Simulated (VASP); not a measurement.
# As (P6_3/mmc) in VASP: a series of runs, part 2 of 2

VASP 6.6.1.

### 5 Single point, PBE

This run uses another cell than the first one, of 20.74 Å³/atom.

The input, INCAR:

```
SYSTEM = As
ALGO = Normal
EDIFF = 1E-7
ENCUT = 520
GGA = PE
ISIF = 2
ISMEAR = 0
LASPH = .True.
LCHARG = .True.
LELF = .True.
LREAL = .False.
LVHAR = .True.
LWAVE = .False.
NBANDS = 12
NELM = 100
PREC = Accurate
SIGMA = 0.1
```

The input, KPOINTS:

```
k-points
0
Gamma
  12 12 12
  0 0 0
```

The input, POSCAR:

```
As
1.0
    3.6682415147      0.0000000000      0.0000000000
   -1.8341207573      3.1767903389      0.0000000000
    0.0000000000      0.0000000000      3.5602713458
As
2
Direct
    0.6666666667      0.3333333333      0.2500000000
    0.3333333333      0.6666666667      0.7500000000
```

Potentials or basis: VASP PAW PBE potentials, release 64 (As).

Command:

```bash
$ cat potpaw_PBE.64/As/POTCAR > POTCAR
$ mpirun -np 1 vasp_std > vasp.out
```

OUTCAR:

```text
SYSTEM = As
   EDIFF = 1E-7
   ENCUT = 520
   GGA = PE
   ISIF = 2
   ISMEAR = 0
   LASPH = .True.
   LREAL = .False.
   NELM = 100
   PREC = Accurate

 ion  position               nearest neighbor table
   1  0.667  0.333  0.250-   2 2.77   2 2.77   2 2.77   2 2.77   2 2.77   2 2.77
   2  0.333  0.667  0.750-   1 2.77   1 2.77   1 2.77   1 2.77   1 2.77   1 2.77

  LATTYP: Found a hexagonal cell.
 ALAT       =     3.6682415147
 C/A-ratio  =     0.9705662322

  Lattice vectors:

 A1 = (   3.6682415147,   0.0000000000,   0.0000000000)
 A2 = (  -1.8341207573,   3.1767903389,   0.0000000000)
 A3 = (   0.0000000000,   0.0000000000,   3.5602713458)

Analysis of symmetry for initial positions (statically):
=====================================================================
 Subroutine PRICEL returns:
 Original cell was already a primitive cell.

 Routine SETGRP: Setting up the symmetry group for a
 hexagonal supercell.

 Subroutine GETGRP returns: Found 24 space group operations
 (whereof 12 operations were pure point group operations)
 out of a pool of 24 trial point group operations.

The static configuration has the point symmetry D_3d.
 The point group associated with its full space group is D_6h.

Analysis of symmetry for dynamics (positions and initial velocities):
=====================================================================
 Subroutine PRICEL returns:
 Original cell was already a primitive cell.

 Routine SETGRP: Setting up the symmetry group for a
 hexagonal supercell.

 Subroutine GETGRP returns: Found 24 space group operations
 (whereof 12 operations were pure point group operations)
 out of a pool of 24 trial point group operations.

The dynamic configuration has the point symmetry D_3d.
 The point group associated with its full space group is D_6h.

 Subroutine INISYM returns: Found 24 space group operations
 (whereof 12 operations are pure point group operations),
 and found     1 'primitive' translations

[... 123 lines left out ...]
   LEPSILON=     F    determine dielectric tensor
   LRPA    =     F    only Hartree local field effects (RPA)
 non-spin polarized calculation
 Gauss-broadening in eV      SIGMA  =   0.10
  energy-cutoff  :      520.00
  volume of cell :       41.49
 maximum number of plane-waves:      1141
 NGX is ok and might be reduce to    28

 number of electron      10.0000000 magnetization

 Free energy of the ion-electron system (eV)
  ---------------------------------------------------
  ext. energy  EPLUGINS =         0.00000000
  ---------------------------------------------------
  free energy    TOTEN  =        -8.80935665 eV

  energy without entropy =       -8.80575553  energy(sigma->0) =       -8.80755609

 E-fermi :   5.5292     XC(G=0): -10.2369

 val. band max:        5.5287531323   @ k =   0.1667   0.0833   0.5000
 cond. band min:       5.5511467308   @ k =   0.4167   0.0833   0.4167
 fundamental gap:      0.0223935984
 Fermi energy:         5.5291518636

 k-point     1 :       0.0000    0.0000    0.0000
  band No.  band energies     occupation
      1      -9.1856      2.00000
      2      -0.4605      2.00000
      3       2.4186      2.00000
      4       4.1177      2.00000
      5       4.1177      2.00000
      6       7.8274      0.00000
      7       7.8274      0.00000
      8       9.4631      0.00000
      9      12.0493      0.00000
     10      12.8892      0.00000
     11      16.8092      0.00000
     12      16.8092      0.00000
[... 331 lines left out ...]
 k-point    24 :       0.3333   -0.0000    0.0833
  band No.  band energies     occupation
      1      -7.7669      2.00000
      2      -3.3776      2.00000
      3       2.3388      2.00000
      4       2.6484      2.00000
      5       4.4640      2.00000
      6       6.7852      0.00000
      7       8.5785      0.00000
      8      10.0706      0.00000
      9      11.5735      0.00000
     10      14.8492      0.00000
     11      16.0018      0.00000
     12      16.3073      0.00000

 [... further k-points ...]

------------------------ aborting loop because EDIFF is reached ----------------------------------------

  FORCE on cell =-STRESS in cart. coord.  units (eV):
  Direction    XX          YY          ZZ          XY          YZ          ZX
  --------------------------------------------------------------------------------------
  -------------------------------------------------------------------------------------
  Total        0.0251391      0.0251391      0.0495769      0.0000000      0.0000000      0.0000000
  in kB        0.9708008      0.9708008      1.9145218      0.0000000      0.0000000      0.0000000
  external PRESSURE =       1.2853744 kB  Pullay stress =       0.0000000 kB

 VOLUME and BASIS-vectors are now :
 -----------------------------------------------------------------------------
  energy-cutoff  :      520.00
  volume of cell :       41.49
      direct lattice vectors                 reciprocal lattice vectors
     3.668241515  0.000000000  0.000000000     0.272610186  0.157391564  0.000000000
    -1.834120757  3.176790339  0.000000000     0.000000000  0.314783128  0.000000000
     0.000000000  0.000000000  3.560271346     0.000000000  0.000000000  0.280877468

 POSITION                                       TOTAL-FORCE (eV/Angst)
 -----------------------------------------------------------------------------------
      1.83412      1.05893      0.89007         0.000000     -0.000000      0.000000
     -0.00000      2.11786      2.67020        -0.000000      0.000000      0.000000
 -----------------------------------------------------------------------------------
    total drift:                               -0.000000      0.000000     -0.000000

  FREE ENERGIE OF THE ION-ELECTRON SYSTEM (eV)
  ---------------------------------------------------
  free  energy   TOTEN  =        -8.8093566513 eV

  energy  without entropy=       -8.8057555330  energy(sigma->0) =       -8.80755609
```

Wall time 26 s (1 thread of Intel Xeon Platinum 8488C (Sapphire Rapids), shared host); peak memory 0.19 GiB.

What came out:

```
Free energy            : -8.8094 eV
Pressure               : 0.1 GPa
Band gap on the k mesh : zero (bands 5 and 6 overlap by 3.68 eV)
```

Stress tensor (GPa, compression positive):
```
0.10 0.00 0.00
0.00 0.10 0.00
0.00 0.00 0.19
```

### 6 Relaxation of cell and atoms, PBE

This run uses another cell than the first one, of 20.91 Å³/atom.

The input, INCAR:

```
SYSTEM = As
  PREC = Accurate
  ENCUT = 600
  EDIFF = 1E-7
  ISMEAR = 0
  SIGMA = 0.1
  LREAL = .False.
  LASPH = .True.
  NELM = 80
  ALGO = Normal
  ISIF = 3
  LWAVE = .False.
  LCHARG = .False.
  GGA = PE
  IBRION = 2
  NSW = 80
  EDIFFG = -0.01
```

The input, KPOINTS:

```
regular mesh
0
Gamma
  12 12 12
  0 0 0
```

The input, POSCAR:

```
As
1.0
    3.6838407415      0.0000000000      0.0000000000
   -1.8419203707      3.1902996656      0.0000000000
    0.0000000000      0.0000000000      3.5579596027
As
2
Direct
    0.6666666667      0.3333333333      0.2500000000
    0.3333333333      0.6666666667      0.7500000000
```

Potentials or basis: VASP PAW PBE potentials, release 64 (As).

Command:

```bash
$ cat potpaw_PBE.64/As/POTCAR > POTCAR
$ mpirun -np 1 vasp_std > vasp.out
```

OUTCAR:

```text
SYSTEM = As
   PREC = Accurate
   ENCUT = 600
   EDIFF = 1E-7
   ISMEAR = 0
   LREAL = .False.
   LASPH = .True.
   NELM = 80
   ISIF = 3
   GGA = PE
   IBRION = 2
   NSW = 80
   EDIFFG = -0.01

 ion  position               nearest neighbor table
   1  0.667  0.333  0.250-   2 2.77   2 2.77   2 2.77   2 2.77   2 2.77   2 2.77
   2  0.333  0.667  0.750-   1 2.77   1 2.77   1 2.77   1 2.77   1 2.77   1 2.77

  LATTYP: Found a hexagonal cell.
 ALAT       =     3.6838407415
 C/A-ratio  =     0.9658288326

  Lattice vectors:

 A1 = (   3.6838407415,   0.0000000000,   0.0000000000)
 A2 = (  -1.8419203707,   3.1902996656,   0.0000000000)
 A3 = (   0.0000000000,   0.0000000000,   3.5579596027)

[... 292 lines left out ...]
  free energy    TOTEN  =        -8.80943508 eV

  energy without entropy =       -8.80583877  energy(sigma->0) =       -8.80763692

 E-fermi :   5.5116     XC(G=0): -10.2300

 val. band max:        5.4535356345   @ k =   0.4167   0.1667   0.0833
 cond. band min:       5.5135019019   @ k =   0.1667   0.0833   0.5000
 fundamental gap:      0.0599662674
 Fermi energy:         5.5116088179

 k-point     1 :       0.0000    0.0000    0.0000
  band No.  band energies     occupation
      1      -9.1889      2.00000
      2      -0.4895      2.00000
      3       2.4005      2.00000
      4       4.1068      2.00000
      5       4.1068      2.00000
      6       7.8106      0.00000
      7       7.8106      0.00000
      8       9.4505      0.00000
      9      12.0178      0.00000
[... 265 lines left out ...]
 k-point    24 :       0.3333    0.0000    0.0833
  band No.  band energies     occupation
      1      -7.7722      2.00000
      2      -3.3915      2.00000
      3       2.3217      2.00000
      4       2.6395      2.00000
      5       4.4450      2.00000
      6       6.7607      0.00000
      7       8.5566      0.00000
      8      10.0438      0.00000
      9      11.5485      0.00000

 [... further k-points ...]
[... 5 lines left out ...]
  --------------------------------------------------------------------------------------
  -------------------------------------------------------------------------------------
  Total        0.0005061      0.0005061     -0.0086190      0.0000000      0.0000000      0.0000000
  in kB        0.0195109      0.0195109     -0.3322975      0.0000000      0.0000000      0.0000000
  external PRESSURE =      -0.0977585 kB  Pullay stress =       0.0000000 kB
[... 17 lines left out ...]
  FREE ENERGIE OF THE ION-ELECTRON SYSTEM (eV)
  ---------------------------------------------------
  free  energy   TOTEN  =        -8.8094350822 eV

  energy  without entropy=       -8.8058387656  energy(sigma->0) =       -8.80763692

 reached required accuracy - stopping structural energy minimisation
```

Run time: 83 s. Hardware: 1 thread of Intel Xeon Platinum 8488C (Sapphire Rapids), shared host; peak memory 0.2 GiB.

Results:

| Item | Value |
| --- | --- |
| Free energy | -8.8094 eV |
| Relaxed volume | 20.78 Å³/atom |
| Relaxed cell | a = 3.670 Å, b = 3.670 Å, c = 3.564 Å, α = 90.00°, β = 90.00°, γ = 120.00° |
| Space group after relaxing (to 0.1 Å) | P6_3/mmc (No. 194) |
| Energy gained by relaxing | 0.3 meV/atom |
| Ionic steps | 4 |
| Pressure after relaxing | 0.0 GPa |
| Band gap on the k mesh | zero (bands 5 and 6 overlap by 3.68 eV) |

Step by step:
| step | energy change (eV) | largest force (eV/Å) | pressure (GPa) | volume (Å³) |
| --- | --- | --- | --- | --- |
| 1 | 0.0000 | 0.0000 | -0.36 | 41.82 |
| 2 | -0.0005 | 0.0000 | 0.09 | 41.53 |
| 3 | -0.0005 | 0.0000 | 0.09 | 41.53 |
| 4 | -0.0005 | 0.0000 | -0.01 | 41.56 |

Final structure:
```
As
1.0
     3.66956    0.00000    0.00000
    -1.83478    3.17793    0.00000
     0.00000    0.00000    3.56354
As
2
Cartesian
  1.8348 1.0593 0.8909
  0.0000 2.1186 2.6727
```

Levels at points of the mesh, in eV from the Fermi level:
```
           k point  band 1  band 2  band 3  band 4  band 5  band 6  band 7  band 8  band 9
(0.00, 0.00, 0.00)  -14.70   -6.00   -3.11   -1.40   -1.40    2.30    2.30    3.94    6.51
(0.50, 0.00, 0.00)  -12.37  -10.37   -3.28   -2.38   -0.82    1.47    1.99    4.20    5.29
(0.00, 0.00, 0.50)  -11.95  -11.95    0.89    0.89    0.89    0.89    1.18    1.18    7.98
(0.50, 0.00, 0.50)  -10.26  -10.26   -5.75   -5.75   -0.44   -0.44    2.46    2.46   11.35
```

### 7 Single point, PBE

The input, INCAR:

```
PREC = Accurate ; ENCUT = 520
EDIFF = 1E-6 ; ISMEAR = 0
SIGMA = 0.1 ; LREAL = F
LASPH = T ; NELM = 100
ALGO = Normal ; ISIF = 2
LWAVE = F ; LCHARG = T
GGA = PE ; LELF = T
LVHAR = T ; NBANDS = 24
```

The input, KPOINTS:

```
Automatic mesh
0
Gamma
  12 12 12
```

The input, POSCAR:

```
As
1.0
   -1.8341207573      3.1767903389     -3.5602713458
    3.6682415147      0.0000000000     -3.5602713458
   -1.8341207574     -3.1767903389     -3.5602713458
As
6
Direct
    0.5833333333      0.9166666667      0.2500000000
    0.2500000000      0.5833333333      0.9166666667
    0.9166666667      0.2500000000      0.5833333333
    0.7500000000      0.4166666667      0.0833333333
    0.4166666667      0.0833333333      0.7500000000
    0.0833333333      0.7500000000      0.4166666667
```

Command:

```bash
$ cat potpaw_PBE.64/As/POTCAR > POTCAR
$ mpirun -np 1 vasp_std > vasp.out
```

Run time: 5 min. Hardware: 1 thread of Intel Xeon Platinum 8488C (Sapphire Rapids), shared host; peak memory 0.52 GiB.

Results (log left out):

```
Free energy            : -26.4313 eV
Pressure               : 0.1 GPa
Band gap on the k mesh : zero (bands 15 and 16 overlap by 2.23 eV)
```

Levels at points of the mesh, in eV from the Fermi level:
```
           k point  band 11  band 12  band 13  band 14  band 15  band 16  band 17  band 18  band 19  band 20
(0.00, 0.00, 0.00)    -4.40    -4.40    -3.09    -1.39    -1.39    -0.55    -0.55     2.32     2.32     3.96
(0.50, 0.00, 0.00)    -3.33    -3.33    -0.43    -0.43     0.67     0.67     0.92     0.92     2.49     2.49
(0.50, 0.50, 0.00)    -2.57    -2.36    -1.48    -1.48    -0.80     1.20     1.20     1.50     2.02     2.85
(0.50, 0.50, 0.50)    -2.24    -2.24     0.91     0.91     0.91     0.91     1.20     1.20     2.14     2.14
```

### 8 Summary

| task | cell | k mesh | cutoff (eV) | gap on the mesh (eV) | pressure (GPa) | relaxed volume (Å³/atom) |
| --- | --- | --- | --- | --- | --- | --- |
| single point | a = 3.572, b = 3.572, c = 3.395 Å, angles 90.0, 90.0, 120.0°, 2 atoms, atomic positions A | 6 × 6 × 6 | 500 | none | 10.8 | - |
| single point | a = 3.684, b = 3.684, c = 3.558 Å, angles 90.0, 90.0, 120.0°, 2 atoms, atomic positions A | 6 × 6 × 6 | 500 | none | 0.2 | - |
| relaxation of cell and atoms | relaxed from a = 3.572, b = 3.572, c = 3.395 Å, angles 90.0, 90.0, 120.0°, 2 atoms, atomic positions A | 6 × 6 × 6 | 500 | none | -0.1 | 20.97 |
| single point | a = 3.668, b = 3.668, c = 3.560 Å, angles 90.0, 90.0, 120.0°, 2 atoms, atomic positions A | 12 × 12 × 12 | 520 | none | 0.1 | - |
| relaxation of cell and atoms | relaxed from a = 3.684, b = 3.684, c = 3.558 Å, angles 90.0, 90.0, 120.0°, 2 atoms, atomic positions A | 12 × 12 × 12 | 600 | none | 0.0 | 20.78 |
| single point | a = 5.112 Å, angles 76.8°, 6 atoms, atomic positions B | 12 × 12 × 12 | 520 | none | 0.1 | - |

Alike in all rows: level PBE; potentials or basis VASP PAW PBE potentials, release 64 (As); no spin polarisation; smearing gaussian 0.1 eV.

Caveats: the stress differs along the axes, from 8 to 15 GPa (at least some runs).

Total energies depend on the potentials used, so only differences within one code and one set of settings carry meaning.

The gap in the log of VASP goes by the Fermi energy; the results here count the filled bands.